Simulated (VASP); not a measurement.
Runs of VASP 6.6.1 on Sn. The structure is that of space group Pm-3m (No. 221), or close to it. The cells are those of the table. 

```csv
task,cell,k mesh,cutoff (eV),k mesh for the DOS,occupations for the DOS,gap on the mesh (eV),pressure (GPa)
relaxation of cell and atoms,"relaxed from a = 2.933 Å, 1 atom",14 × 14 × 14,600,-,-,none,0.0
single point,"a = 3.148 Å, 1 atom",14 × 14 × 14,520,-,-,none,-2.4
single point,"a = 3.108 Å, 1 atom",14 × 14 × 14,520,-,-,none,(b)
single point,"a = 3.087 Å, 1 atom",14 × 14 × 14,520,-,-,none,0.0
single point,"a = 3.025 Å, 1 atom",14 × 14 × 14,520,-,-,none,3.2
single point,"a = 3.067 Å, 1 atom",14 × 14 × 14,520,-,-,none,0.9
single point,"a = 3.067 Å, 1 atom","14 × 14 × 14, shifted",520,-,-,none,(a)
```

Alike in all rows: level PBE; potentials or basis VASP PAW PBE potentials, release 64 (Sn_d); no spin polarisation; smearing fermi-dirac 0.03 eV.

Q: Fill in the values left out.

A: (a) 1.0; (b) -0.9.

Caveats: spin-orbit coupling is left out, which moves the levels of the heavy elements.

A k mesh can miss the band edges, and the runs leave out spin-orbit coupling on Sn.

A gap of «none» marks levels without a gap at the run's occupations.

Wall time of the runs: PBE single point (6 runs), 8.2 to 11 s each; PBE cell relaxation, 30 s. They ran on one MPI rank of Intel Xeon 6975P-C (Granite Rapids). Launch command: `mpirun -np 1 vasp_std > vasp.out`. The times give a sense of scale, and aren't a controlled comparison. The hosts were shared, so the times are rough.
